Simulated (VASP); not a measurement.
MoS2:

```xyz
3
Lattice="1.5800 0.9122 6.1500 -1.5800 0.9122 6.1500 0.0000 -1.8244 6.1500" Properties=species:S:1:pos:R:3 pbc="T T T"
Mo    0.0000    0.0000    0.0000
S     0.0000    0.0000    7.6936
S     0.0000    0.0000    4.6125
```

Base run:

- Program: VASP 6.6.1
- Functional: PBEsol
- Potentials or basis: VASP PAW PBE potentials, release 64 (Mo_sv, S)
- Cutoff: 520 eV
- k mesh: 10 × 10 × 10
- Occupations: fermi-dirac, width 0.05 eV
- Spin: no spin polarisation
- Hubbard terms: Mo d U = 8.0 eV

Its results: band gap on the k mesh 0.97 eV (least direct gap 1.68 eV); pressure 5.9 GPa; largest force 0.867 eV/Å.

Q: The run is repeated on the same cell with these changes: hubbard terms from Mo d U = 8.0 eV to Mo d U = 6.0 eV. What comes out?

A: Band gap on the k mesh 0.98 eV (least direct gap 1.83 eV); pressure 4.2 GPa; largest force 0.694 eV/Å.

Caveats: the cell stands under pressure; the PAW data sets were made with another functional, which shifts forces and pressure a little.

A k mesh can miss the band edges.

Timing: of two timed runs behind this (PBEsol+U single point; inputs of 3 atoms), the shorter took 3 min of wall time and the longer 4.4 min, on one MPI rank of Intel Xeon 6975P-C (Granite Rapids). Launch command: `mpirun -np 1 vasp_std > vasp.out`. The hosts were shared with other jobs.
